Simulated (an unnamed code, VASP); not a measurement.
WSe2: VASP beside the unnamed code

The input INCAR:

```
PREC = Accurate ; ENCUT = 500
EDIFF = 1E-6 ; ISMEAR = 0
SIGMA = 0.05 ; LREAL = False
LASPH = True ; NELM = 120
ALGO = Normal ; ISIF = 2
LWAVE = False ; LCHARG = False
GGA = PE ; IVDW = 12
NBANDS = 35 ; GGA_COMPAT = False
```

KPOINTS

```
regular mesh
0
Gamma
  12 12 2
```

Contents of POSCAR:

```
WSe2
1.0
    3.3025859281      0.0154931184      0.0166622378
   -1.6378755299      2.8245487018     -0.0034013378
    0.0649847795      0.0222011425     12.8538252201
W Se
2 4
Direct
    0.4464183828      0.8158162527      0.2647814303
    0.5528173554      0.2635099943      0.7316036812
    0.3348382472      0.5758065784      0.5974305604
    0.7292442187      0.4915575355      0.1212861659
    0.3511924697      0.6701078418      0.8922123243
    0.5854893263      0.1832017973      0.3926858379
```

Input for the unnamed code:

```yaml
crystal:
  lattice:
    - [3.3025859281, 0.0154931184, 0.0166622378]
    - [-1.6378755299, 2.8245487018, -0.0034013378]
    - [0.0649847795, 0.0222011425, 12.8538252201]
  atoms:
    - { symbol: W, position: [0.4464183828, 0.8158162527, 0.2647814303] }
    - { symbol: W, position: [0.5528173554, 0.2635099943, 0.7316036812] }
    - { symbol: Se, position: [0.3348382472, 0.5758065784, 0.5974305604] }
    - { symbol: Se, position: [0.7292442187, 0.4915575355, 0.1212861659] }
    - { symbol: Se, position: [0.3511924697, 0.6701078418, 0.8922123243] }
    - { symbol: Se, position: [0.5854893263, 0.1832017973, 0.3926858379] }
basis:
  ecutwfc: 420
kpoints:
  mp_grid: { grid: [12, 12, 2] }
hamiltonian:
  xc: pbe
  dispersion: d3bj
scf:
  occupations: { method: gaussian, width: 0.05 }
output:
  forces: true
  stress: true
  eigenvalues: true
```

Change from the starting cell: all atoms moved at random (sigma 0.22 Å a component), cell strained at random (sigma 0.01).

Alike in both runs: task single point; functional PBE; dispersion D3(BJ); k mesh 12 × 12 × 2; occupations gaussian, width 0.05 eV; no spin polarisation.

```csv
,VASP,unnamed code
version,VASP 6.6.1,unnamed code
potentials or method,"VASP PAW PBE potentials, release 64 (W_sv, Se)","scalar-relativistic, plane waves, PAW"
plane-wave cutoff (eV),500,420
valence electrons in the cell,52,92
```

|  | VASP | unnamed code | unnamed code less VASP |
| --- | --- | --- | --- |
| gap on the k mesh at the Fermi level (eV) | none | none | - |
| pressure (GPa) | 9.4 | 9.1 | -0.32 |
| traceless stress, the component that is largest in VASP (GPa) | 18.58 | 18.48 | -0.107 |
| rms of the force components (eV/Å) | 5.883 | 5.847 | -0.0355 |

Atom by atom the forces differ by 0.040 eV/Å (rms over components). A gap of «none» marks a metal or a gap that the smearing closes. VASP's potentials hold 52 valence electrons a cell and the unnamed code's 92, so a difference there can come from the potentials and not from the codes.

Spin-orbit coupling is off throughout.

Cost of the runs:

|  | VASP | unnamed code |
| --- | --- | --- |
| wall time | not given | 41 s |
| run on | 1 core | 2 threads |
| processor | virtual AMD Turin | Intel Xeon at 2.7 GHz |
| launch command | `mpirun -np 1 vasp_std > vasp.out` | `dft run input.yaml --threads 2 --pin off --max-ram 5120MiB --backend cpu --events-out ev --progress --plain --runs-dir out` |

Each time is that of a single run on a shared host, so it is rough. A run may also have computed things that aren't shown. The unnamed code was a development build.
